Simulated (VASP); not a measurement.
Set up this calculation in VASP 6.6.1, as the native input.

* Task: single point
* Functional: r2SCAN
* Potentials or basis: VASP PAW PBE potentials, release 64 (Cd)
* Cutoff: 550 eV
* k mesh: 10 × 10 × 10
* Occupations: fermi-dirac, width 0.01 eV
* Spin: no spin polarisation
* Dipole correction: no
* Further INCAR settings: ALGO = Normal; EDIFF = 1e-06; NBANDS = 12

Crystal: Cd.

```
Cd
1.0
    -1.73541    1.73541    1.73541
     1.73541   -1.73541    1.73541
     1.73541    1.73541   -1.73541
Cd
1
Direct
  0.00000 0.00000 0.00000
```

This isn't the form of Cd at room conditions, which is hcp.

These files were run (other wordings do the same):

POSCAR

```
Cd
1.0
   -1.7354116400      1.7354116400      1.7354116400
    1.7354116400     -1.7354116400      1.7354116400
    1.7354116400      1.7354116400     -1.7354116400
Cd
1
Direct
    0.0000000000      0.0000000000      0.0000000000
```

INCAR.step1

```
SYSTEM = Cd
ALGO = Normal
EDIFF = 1E-5
ENCUT = 550
GGA = PE
GGA_COMPAT = .False.
ISMEAR = -1
LASPH = .True.
LCHARG = .False.
LREAL = .False.
LWAVE = .True.
NBANDS = 12
NELM = 120
PREC = Accurate
SIGMA = 0.01
```

INCAR.step2

```
SYSTEM = Cd
ALGO = Normal
EDIFF = 1E-6
ENCUT = 550
GGA_COMPAT = .False.
ISIF = 2
ISMEAR = -1
ISTART = 1
LASPH = .True.
LCHARG = .True.
LELF = .True.
LMIXTAU = .True.
LREAL = .False.
LVHAR = .True.
LWAVE = .False.
METAGGA = R2SCAN
NBANDS = 12
NELM = 120
PREC = Accurate
SIGMA = 0.01
```

KPOINTS

```
k-points
0
Gamma
  10 10 10
  0 0 0
```

Potentials or basis: VASP PAW PBE potentials, release 64 (Cd).

The run is started by

```sh
$ cat potpaw_PBE.64/Cd/POTCAR > POTCAR
$ cp INCAR.step1 INCAR
$ mpirun -np 1 vasp_std > vasp.out
$ cp INCAR.step2 INCAR
$ mpirun -np 1 vasp_std > vasp.out
```

It gave:

- Pressure: 3.3 GPa
- Band gap on the k mesh: zero (bands 6 and 7 overlap by 4.48 eV)

Caveat: the cell stands under pressure; the PAW data sets were made with another functional, which shifts forces and pressure a little.

Wall time 54 s on 1 thread of Intel Xeon 8259CL (shared host), peak memory 0.14 GiB.
